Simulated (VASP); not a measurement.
# Nb2SiO (P6/mmm) in VASP: notebook, part 2 of 2

VASP 6.6.1. The steps go on from the part before.

**3. Single point, PBE**

This run uses another cell than the first one, of 17.00 Å³/atom.

INCAR reads:

```
PREC     = Accurate       # precision mode
ENCUT    = 600            # plane-wave cutoff, eV
EDIFF    = 1E-6           # SCF threshold, eV
ISMEAR   = 0              # smearing method
SIGMA    = 0.15           # smearing width, eV
LREAL    = F              # projectors in reciprocal space
LASPH    = T              # aspherical terms in the spheres
NELM     = 120            # most SCF steps
ALGO     = Normal         # electronic algorithm
ISIF     = 2              # what is computed and relaxed
LWAVE    = F              # write WAVECAR
LCHARG   = T              # write CHGCAR
GGA      = PE             # functional
LELF     = T              # ELF
LVHAR    = T            
NBANDS   = 26             # bands
GGA_COMPAT= F
```

KPOINTS reads:

```
regular mesh
0
Gamma
  5 5 2
```

POSCAR reads:

```
Nb2SiO
1.0
    2.9197917980      0.0000000000      0.0000000000
   -1.4598958990      2.5286138708      0.0000000000
    0.0000000000      0.0000000000      9.2120831497
Nb Si O
2 1 1
Direct
    0.0000000000      0.0000000000      0.7939207985
    0.0000000000      0.0000000000      0.2060792015
    0.0000000000      0.0000000000      0.5000000000
    0.0000000000      0.0000000000      0.0000000000
```

Potentials or basis: VASP PAW PBE potentials, release 64 (Nb_sv, Si, O).

Launch:

```sh
cat potpaw_PBE.64/Nb_sv/POTCAR potpaw_PBE.64/Si/POTCAR potpaw_PBE.64/O/POTCAR > POTCAR
mpirun -np 1 vasp_std > vasp.out
```

OUTCAR:

```text
PREC = Accurate
   ENCUT = 600
   EDIFF = 1E-6
   ISMEAR = 0
   LREAL = F
   LASPH = T
   NELM = 120
   ISIF = 2
   GGA = PE

 ion  position               nearest neighbor table
   1  0.000  0.000  0.794-   4 1.90   3 2.71
   2  0.000  0.000  0.206-   4 1.90   3 2.71
   3  0.000  0.000  0.500-   1 2.71   2 2.71
   4  0.000  0.000  0.000-   1 1.90   2 1.90

  LATTYP: Found a hexagonal cell.
 ALAT       =     2.9197917980
 C/A-ratio  =     3.1550479579

  Lattice vectors:

 A1 = (   2.9197917980,   0.0000000000,   0.0000000000)
 A2 = (  -1.4598958990,   2.5286138708,   0.0000000000)
 A3 = (   0.0000000000,   0.0000000000,   9.2120831497)

Analysis of symmetry for initial positions (statically):
=====================================================================
 Subroutine PRICEL returns:
 Original cell was already a primitive cell.

 Routine SETGRP: Setting up the symmetry group for a
 hexagonal supercell.

 Subroutine GETGRP returns: Found 24 space group operations
 (whereof 24 operations were pure point group operations)
[... 151 lines left out ...]

  energy without entropy =      -31.90838636  energy(sigma->0) =      -31.92916154

 E-fermi :   8.1339     XC(G=0): -11.1671

 val. band max:        8.0689833988   @ k =   0.4000   0.2000   0.5000
 cond. band min:       8.2336221453   @ k =   0.4000   0.2000   0.0000
 fundamental gap:      0.1646387465
 Fermi energy:         8.1339230758

 k-point     1 :       0.0000    0.0000    0.0000
  band No.  band energies     occupation
      1     -46.7550      2.00000
      2     -46.7516      2.00000
      3     -23.3327      2.00000
      4     -23.1490      2.00000
      5     -22.1194      2.00000
      6     -22.1194      2.00000
[... 279 lines left out ...]
     25      14.1288      0.00000
     26      14.2012      0.00000

------------------------ aborting loop because EDIFF is reached ----------------------------------------

  FORCE on cell =-STRESS in cart. coord.  units (eV):
  Direction    XX          YY          ZZ          XY          YZ          ZX
  --------------------------------------------------------------------------------------
  -------------------------------------------------------------------------------------
  Total       -0.1857164     -0.1857164     -0.2125502      0.0000000      0.0000000     -0.0000000
  in kB       -4.3749040     -4.3749040     -5.0070257      0.0000000      0.0000000     -0.0000000
  external PRESSURE =      -4.5856112 kB  Pullay stress =       0.0000000 kB

 VOLUME and BASIS-vectors are now :
 -----------------------------------------------------------------------------
  energy-cutoff  :      600.00
  volume of cell :       68.01
      direct lattice vectors                 reciprocal lattice vectors
     2.919791798  0.000000000  0.000000000     0.342490174  0.197736794  0.000000000
    -1.459895899  2.528613871  0.000000000     0.000000000  0.395473588  0.000000000
     0.000000000  0.000000000  9.212083150     0.000000000  0.000000000  0.108553080

 POSITION                                       TOTAL-FORCE (eV/Angst)
 -----------------------------------------------------------------------------------
      0.00000      0.00000      7.31366        -0.000000     -0.000000      0.004769
      0.00000      0.00000      1.89842         0.000000      0.000000     -0.004769
      0.00000      0.00000      4.60604        -0.000000      0.000000      0.000000
      0.00000      0.00000      0.00000        -0.000000      0.000000      0.000000
 -----------------------------------------------------------------------------------
    total drift:                               -0.000000      0.000000      0.000000

  FREE ENERGIE OF THE ION-ELECTRON SYSTEM (eV)
  ---------------------------------------------------
  free  energy   TOTEN  =       -31.9499367301 eV

  energy  without entropy=      -31.9083863575  energy(sigma->0) =      -31.92916154
```

OSZICAR:

```text
N       E                     dE             d eps       ncg     rms          rms(c)
DAV:   1     0.375294324492E+03    0.37529E+03   -0.20514E+04   520   0.153E+03
DAV:   2    -0.279598311807E+01   -0.37809E+03   -0.36373E+03   634   0.525E+02
DAV:   3    -0.327817127948E+02   -0.29986E+02   -0.29301E+02   952   0.112E+02
DAV:   4    -0.344833089343E+02   -0.17016E+01   -0.16721E+01   720   0.232E+01
DAV:   5    -0.345775868047E+02   -0.94278E-01   -0.94066E-01   850   0.541E+00    0.133E+01
DAV:   6    -0.324091667629E+02    0.21684E+01   -0.13239E+01   734   0.256E+01    0.620E+00
DAV:   7    -0.319693174123E+02    0.43985E+00   -0.19606E+00   764   0.913E+00    0.305E+00
DAV:   8    -0.319475796007E+02    0.21738E-01   -0.30121E-01   798   0.493E+00    0.925E-01
DAV:   9    -0.319564597532E+02   -0.88802E-02   -0.76866E-02   758   0.160E+00    0.614E-01
DAV:  10    -0.319498309125E+02    0.66288E-02   -0.14913E-02   676   0.663E-01    0.320E-01
DAV:  11    -0.319499716905E+02   -0.14078E-03   -0.52873E-03   718   0.511E-01    0.461E-02
DAV:  12    -0.319499354845E+02    0.36206E-04   -0.45294E-04   680   0.149E-01    0.338E-02
DAV:  13    -0.319499379959E+02   -0.25114E-05   -0.57573E-05   772   0.588E-02    0.777E-03
DAV:  14    -0.319499367534E+02    0.12424E-05   -0.59557E-06   632   0.155E-02    0.388E-03
DAV:  15    -0.319499367301E+02    0.23303E-07   -0.82884E-07   358   0.728E-03
   1 F= -.31949937E+02 E0= -.31929162E+02  d E =-.415504E-01
```

stdout:

```text
POSCAR found type information on POSCAR NbSiO
 POSCAR found :  3 types and       4 ions
 scaLAPACK will be used
 LDA part: xc-table for (Slater+PW92), standard interpolation
 POSCAR, INCAR and KPOINTS ok, starting setup
 FFT: planning ... GRIDC
 FFT: planning ... GRID_SOFT
 FFT: planning ... GRID
 WAVECAR not read
 entering main loop
```

It took 35 s on 1 thread of Intel Xeon 8481C, shared host; peak memory 0.2 GiB.

Results:

```
Free energy            : -31.9499 eV
Pressure               : -0.5 GPa
Largest force          : 0.005 eV/Å
Band gap on the k mesh : zero (bands 18 and 19 overlap by 1.07 eV)
```

Forces in eV/Å, atoms in the order of the input:
```
Nb   0.000  0.000  0.005
Nb   0.000  0.000 -0.005
Si   0.000  0.000  0.000
O    0.000  0.000  0.000
```

Caveat: the k points lie up to 0.50 Å⁻¹ apart, too coarse for converged energies and pressures of a metal.

**4. Relaxation of cell and atoms, PBE**

This run uses another cell than the first one, of 15.54 Å³/atom.

INCAR reads:

```
ALGO = Normal
EDIFF = 1E-7
EDIFFG = -0.08
ENCUT = 600
GGA = PE
GGA_COMPAT = F
IBRION = 2
ISIF = 3
ISMEAR = 0
LASPH = T
LCHARG = F
LREAL = F
LWAVE = F
NELM = 120
NELMIN = 4
NSW = 36
PREC = Accurate
SIGMA = 0.15
```

KPOINTS reads:

```
k-points
0
Gamma
  4 4 4
```

POSCAR reads:

```
Nb2SiO
1.0
    4.2001352200      0.0000000000      0.0000000000
   -2.1000676100      3.6374238000      0.0000000000
    0.0000000000      0.0000000000      4.0699358600
Nb Si O
2 1 1
Direct
    0.3333333300      0.6666666700      0.5000000000
    0.6666666700      0.3333333300      0.5000000000
    0.0000000000      0.0000000000      0.0000000000
    0.0000000000      0.0000000000      0.5000000000
```

Launch:

```sh
cat potpaw_PBE.64/Nb_sv/POTCAR potpaw_PBE.64/Si/POTCAR potpaw_PBE.64/O/POTCAR > POTCAR
mpirun -np 1 vasp_std > vasp.out
```

It took 2 min on 1 thread of Intel Xeon 8481C, shared host; peak memory 0.22 GiB.

It converged, with:

| Item | Value |
| --- | --- |
| Free energy | -29.8139 eV |
| Relaxed volume | 15.77 Å³/atom |
| Relaxed cell | a = 4.723 Å, b = 4.723 Å, c = 3.265 Å, α = 90.00°, β = 90.00°, γ = 120.00° |
| Space group after relaxing (to 0.1 Å) | P6/mmm (No. 191) |
| Energy gained by relaxing | 417.1 meV/atom |
| Ionic steps | 6 |
| Pressure after relaxing | 0.3 GPa |
| Band gap on the k mesh | zero (bands 18 and 19 overlap by 0.59 eV) |

Stress tensor (GPa, compression positive):
```
0.45 0.00 0.00
0.00 0.45 0.00
0.00 0.00 0.09
```

The path:
```tsv
step	energy change (eV)	largest force (eV/Å)	pressure (GPa)	volume (Å³)
1	0.0000	0.0000	10.13	62.18
2	-0.9381	0.0000	-11.67	70.75
3	-0.9356	0.0000	-10.83	70.14
4	-1.6610	0.0000	0.49	62.67
5	-1.6619	0.0000	1.09	62.47
6	-1.6683	0.0000	0.33	63.07
```

Final structure:
```yaml
crystal:
  lattice:
    - [4.72304, 0.00000, 0.00000]
    - [-2.36152, 4.09028, 0.00000]
    - [0.00000, 0.00000, 3.26457]
  atoms:
    - { symbol: Nb, position: [0.33333, 0.66667, 0.50000] }
    - { symbol: Nb, position: [0.66667, 0.33333, 0.50000] }
    - { symbol: Si, position: [0.00000, 0.00000, 0.00000] }
    - { symbol: O, position: [0.00000, 0.00000, 0.50000] }
```

Levels at points of the mesh, in eV from the Fermi level:
```
           k point  band 14  band 15  band 16  band 17  band 18  band 19  band 20  band 21  band 22
(0.00, 0.00, 0.00)    -1.71    -0.57    -0.18    -0.18     0.46     0.46     0.97     0.97     1.36
(0.50, 0.00, 0.00)    -3.08    -2.52    -1.01    -0.89    -0.12    -0.03     0.79     1.31     1.97
(0.00, 0.00, 0.50)    -2.33    -2.31    -2.02    -2.02    -1.70     0.50     0.50     2.08     4.31
(0.50, 0.00, 0.50)    -3.29    -2.99    -1.59    -0.54     0.27     1.52     2.32     2.44     2.60
```

Caveat: the k points lie up to 0.48 Å⁻¹ apart in the final cell, too coarse for converged energies and pressures of a metal; a cell axis changed by over 15 % at a fixed basis, so the end point is rough.

**5. The runs side by side**

| task | cell | k mesh | gap on the mesh (eV) | pressure (GPa) | relaxed volume (Å³/atom) |
| --- | --- | --- | --- | --- | --- |
| relaxation of cell and atoms | relaxed from a = 4.042, b = 4.042, c = 4.915 Å, angles 90.0, 90.0, 120.0°, 4 atoms, atomic positions A | 4 × 4 × 3 | none | 0.1 | 15.90 |
| single point | a = 2.920, b = 2.920, c = 9.212 Å, angles 90.0, 90.0, 120.0°, 4 atoms, atomic positions B | 5 × 5 × 2 | none | -0.5 | - |
| relaxation of cell and atoms | relaxed from a = 4.200, b = 4.200, c = 4.070 Å, angles 90.0, 90.0, 120.0°, 4 atoms, atomic positions A | 4 × 4 × 4 | none | 0.3 | 15.77 |

Alike in all rows: level PBE; potentials or basis VASP PAW PBE potentials, release 64 (Nb_sv, Si, O); no spin polarisation; cutoff (eV) 600; smearing gaussian 0.15 eV.

Caveats: all runs use coarse meshes; a cell axis changed by over 15 % at a fixed basis, so the end point is rough (at least some runs).

Total energies depend on the potentials used, so only differences within one code and one set of settings carry meaning.

The gap in the log of VASP goes by the Fermi energy; the results here count the filled bands.